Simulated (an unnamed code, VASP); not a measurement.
**Two plane-wave programs on SiO2**

```xyz
6
Lattice="-2.4644 2.4644 3.6416 2.4644 -2.4644 3.6416 2.4644 2.4644 -3.6416" Properties=species:S:1:pos:R:3 pbc="T T T"
Si    0.0000    0.0000    0.0000
Si    0.0000    2.4644    1.8208
O     1.2322    2.9518    2.7312
O     0.4873    1.2322    0.9104
O    -1.2322    1.9771    2.7312
O    -0.4873    3.6966    0.9104
```

Alike in both runs: functional LDA; k mesh 6 × 6 × 6; no spin polarisation.

The unnamed code relaxed the structure, and its values are those at the end. VASP's run is a single point on that final structure, the one shown.

|  | VASP | unnamed code |
| --- | --- | --- |
| version | VASP 6.6.1 | unnamed code |
| potentials or method | VASP PAW LDA potentials, release 64 (Si, O) | scalar-relativistic, plane waves, PAW |
| plane-wave cutoff (eV) | 600 | 420 |
| occupations | gaussian, width 0.01 eV | fixed |
| valence electrons in the cell | 32 | 32 |

The unnamed code gave:

```
gap on the k mesh at the Fermi level (eV) : 5.76
least direct gap on the mesh (eV)         : 5.76
pressure (GPa)                            : 0.0
rms of the force components (eV/Å)        : 0.000
```

**Question.** What did VASP give for the same quantities?

**Answer.** gap on the k mesh at the Fermi level (eV): 5.76; least direct gap on the mesh (eV): 5.76; pressure (GPa): 0.3; rms of the force components (eV/Å): 0.011.

LDA's correlation is that of Perdew and Zunger in VASP and of Perdew and Wang (1992) in the unnamed code.

How long it took:

- unnamed code: 32 s of wall time on 2 threads of an AMD EPYC 7B13 (Zen 3), started by `dft run input.yaml --threads 2 --pin off --max-ram 7168MiB --backend cpu --events-out ev --progress --plain --runs-dir out`.

Each time is that of a single run on a host shared with other jobs, which can slow it. The unnamed code's time covers its whole relaxation, of 14 steps. The unnamed code was a development build. These times show the scale of the cost.
